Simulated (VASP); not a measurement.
# MgO in VASP: single point with LDA

Aim: the single point of MgO with LDA.

All numbers are computed with VASP 6.6.1; they aren't measurements. Logs are shortened: lines on timing, memory, paths and dates and some standing lists are left out, and cuts for length are marked.

### Step 1. The cell of the first run

The cell holds a slab with vacuum, 2 atoms: a = 3.273 Å, b = 3.273 Å, c = 24.600 Å, α = 90.00°, β = 90.00°, γ = 120.00°.

### Step 2. Single point, LDA

Contents of INCAR:

```
ALGO     = Normal         # electronic algorithm
DIPOL    = 0.5 0.5 0.333
EDIFF    = 1E-6           # SCF threshold, eV
ENCUT    = 520            # plane-wave cutoff, eV
GGA      = CA             # functional
GGA_COMPAT= F            
IDIPOL   = 3            
ISIF     = 2              # what is computed and relaxed
ISMEAR   = 0              # smearing method
LASPH    = T              # aspherical terms in the spheres
LCHARG   = F              # write CHGCAR
LDIPOL   = T            
LREAL    = F              # projectors in reciprocal space
LWAVE    = F              # write WAVECAR
NBANDS   = 11             # bands
NELM     = 120            # most SCF steps
NELMDL   = -8           
PREC     = Accurate       # precision mode
SIGMA    = 0.01           # smearing width, eV
```

Contents of KPOINTS:

```
k-points
0
Gamma
  12 12 1
```

Contents of POSCAR:

```
MgO
1.0
    3.2729104383      0.0000000000      0.0000000000
   -1.6364552191      2.8344235838      0.0000000000
    0.0000000000      0.0000000000     24.6000000000
Mg O
1 1
Direct
    0.3333333333      0.6666666667      0.3333333333
    0.6666666667      0.3333333333      0.3333333333
```

Potentials or basis: VASP PAW LDA potentials, release 64 (Mg, O).

Command:

```sh
> cat potpaw_LDA.64/Mg/POTCAR potpaw_LDA.64/O/POTCAR > POTCAR
> mpirun -np 1 vasp_std > vasp.out
```

OUTCAR:

```text
EDIFF = 1E-6
   ENCUT = 520
   GGA = CA
   ISIF = 2
   ISMEAR = 0
   LASPH = T
   LREAL = F
   NELM = 120
   NELMDL = -8
   PREC = Accurate

 ion  position               nearest neighbor table
   1  0.333  0.667  0.333-   2 1.89   2 1.89   2 1.89
   2  0.667  0.333  0.333-   1 1.89   1 1.89   1 1.89

  LATTYP: Found a hexagonal cell.
 ALAT       =     3.2729104383
 C/A-ratio  =     7.5162460030

  Lattice vectors:

 A1 = (   3.2729104383,   0.0000000000,   0.0000000000)
 A2 = (  -1.6364552191,   2.8344235838,   0.0000000000)
 A3 = (   0.0000000000,   0.0000000000,  24.6000000000)

Analysis of symmetry for initial positions (statically):
=====================================================================
 Subroutine PRICEL returns:
 Original cell was already a primitive cell.

 Routine SETGRP: Setting up the symmetry group for a
 hexagonal supercell.

 Subroutine GETGRP returns: Found 12 space group operations
 (whereof  6 operations were pure point group operations)
 out of a pool of 24 trial point group operations.

The static configuration has the point symmetry C_3v.
 The point group associated with its full space group is D_3h.

Analysis of symmetry for dynamics (positions and initial velocities):
=====================================================================
 Subroutine PRICEL returns:
 Original cell was already a primitive cell.

 Routine SETGRP: Setting up the symmetry group for a
 hexagonal supercell.

 Subroutine GETGRP returns: Found 12 space group operations
 (whereof  6 operations were pure point group operations)
 out of a pool of 24 trial point group operations.

The dynamic configuration has the point symmetry C_3v.
 The point group associated with its full space group is D_3h.

 Subroutine INISYM returns: Found 12 space group operations
 (whereof  6 operations are pure point group operations),
 and found     1 'primitive' translations

----------------------------------------------------------------------------------------

                                     Primitive cell

  volume of cell :     228.2096

  direct lattice vectors                    reciprocal lattice vectors
     3.272910438  0.000000000  0.000000000     0.305538455  0.176402709  0.000000000
    -1.636455219  2.834423584  0.000000000     0.000000000  0.352805419  0.000000000
     0.000000000  0.000000000 24.600000000     0.000000000  0.000000000  0.040650407

  length of vectors
     3.272910438  3.272910438 24.600000000     0.352805419  0.352805419  0.040650407

  position of ions in fractional coordinates (direct lattice)
     0.333333333  0.666666667  0.333333333
     0.666666667  0.333333333  0.333333333

[... 88 lines left out ...]
   IMIX   =      4    mixing-type and parameters
     AMIX     =   0.40;   BMIX     =  1.00
     AMIX_MAG =   1.60;   BMIX_MAG =  1.00
  volume/ion in A,a.u.               =     114.10       770.02
  Fermi-wavevector in a.u.,A,eV,Ry     =   0.535789  1.012494  3.905817  0.287069
  Thomas-Fermi vector in A             =   1.560812
   LORBIT       =      0    0 simple, 1 ext, 2 COOP (PROOUT), +10 PAW based schemes
   GGA     = CA    functional components
   LHFCALC =     F    Hartree Fock is set to
   AEXX    =    0.0000 exact exchange contribution
   IVDW    =     0    specifies the selected vdW correction
   LEPSILON=     F    determine dielectric tensor
   LRPA    =     F    only Hartree local field effects (RPA)
 non-spin polarized calculation
 Gauss-broadening in eV      SIGMA  =   0.01
  energy-cutoff  :      520.00
  volume of cell :      228.21
 maximum number of plane-waves:      6240
   NGX = 13   NGY = 13   NGZ = 91

 dipolmoment           0.000000      0.000000     -0.000001 electrons x Angstroem

 number of electron       8.0000007 magnetization

 dipolmoment           0.000000      0.000000      0.000001 electrons x Angstroem

 Free energy of the ion-electron system (eV)
  ---------------------------------------------------
  ext. energy  EPLUGINS =         0.00000000
  ---------------------------------------------------
  free energy    TOTEN  =       -12.04193399 eV

  energy without entropy =      -12.04193399  energy(sigma->0) =      -12.04193399

 E-fermi :  -5.1212     XC(G=0):  -1.5948

 val. band max:       -5.2473723657   @ k =   0.3333   0.3333   0.0000
 cond. band min:      -1.8003748388   @ k =   0.0000   0.0000   0.0000
 fundamental gap:      3.4469975269
 Fermi energy:        -5.1211512622

 k-point     1 :       0.0000    0.0000    0.0000
  band No.  band energies     occupation
      1     -20.3091      2.00000
      2      -6.2471      2.00000
      3      -5.5804      2.00000
      4      -5.5804      2.00000
      5      -1.8004      0.00000
      6       0.0744      0.00000
      7       0.6973      0.00000
      8       1.1418      0.00000
      9       1.2081      0.00000
     10       2.2713      0.00000
     11       2.3568      0.00000
[... 239 lines left out ...]
 k-point    19 :       0.3333    0.3333    0.0000
  band No.  band energies     occupation
      1     -19.7967      2.00000
      2      -6.9937      2.00000
      3      -6.8797      2.00000
      4      -5.2474      2.00000
      5       3.4250      0.00000
      6       3.8273      0.00000
      7       3.9021      0.00000
      8       4.2419      0.00000
      9       5.4615      0.00000
     10       6.2397      0.00000
     11       6.8547      0.00000

------------------------ aborting loop because EDIFF is reached ----------------------------------------

 vacuum level on the upper side and lower side of the slab       (xc-potential included)        -0.011        -0.011

  FORCE on cell =-STRESS in cart. coord.  units (eV):
  Direction    XX          YY          ZZ          XY          YZ          ZX
  --------------------------------------------------------------------------------------
  -------------------------------------------------------------------------------------
  Total       -0.6701167     -0.6701167     -0.0203364     -0.0000000      0.0000000      0.0000000
  in kB       -4.7046471     -4.7046471     -0.1427748     -0.0000000      0.0000000      0.0000000
  external PRESSURE =      -3.1840230 kB  Pullay stress =       0.0000000 kB

 VOLUME and BASIS-vectors are now :
 -----------------------------------------------------------------------------
  energy-cutoff  :      520.00
  volume of cell :      228.21
      direct lattice vectors                 reciprocal lattice vectors
     3.272910438  0.000000000  0.000000000     0.305538455  0.176402709  0.000000000
    -1.636455219  2.834423584  0.000000000     0.000000000  0.352805419  0.000000000
     0.000000000  0.000000000 24.600000000     0.000000000  0.000000000  0.040650407

 POSITION                                       TOTAL-FORCE (eV/Angst)
 -----------------------------------------------------------------------------------
     -0.00000      1.88962      8.20000         0.000000     -0.000000      0.000000
      1.63646      0.94481      8.20000        -0.000000      0.000000      0.000000
 -----------------------------------------------------------------------------------
    total drift:                               -0.000000      0.000000      0.000009

  FREE ENERGIE OF THE ION-ELECTRON SYSTEM (eV)
  ---------------------------------------------------
  free  energy   TOTEN  =       -12.0419339861 eV

  energy  without entropy=      -12.0419339861  energy(sigma->0) =      -12.04193399

 vacuum level on the upper side and lower side of the slab         0.675         0.676
```

It took 80 s on 1 thread of Intel Xeon 8481C, shared host; peak memory 0.27 GiB.

Results:

```yaml
Free_energy: -12.0419 eV
Band_gap_on_the_k_mesh: 3.45 eV (least direct gap 3.78 eV)
```
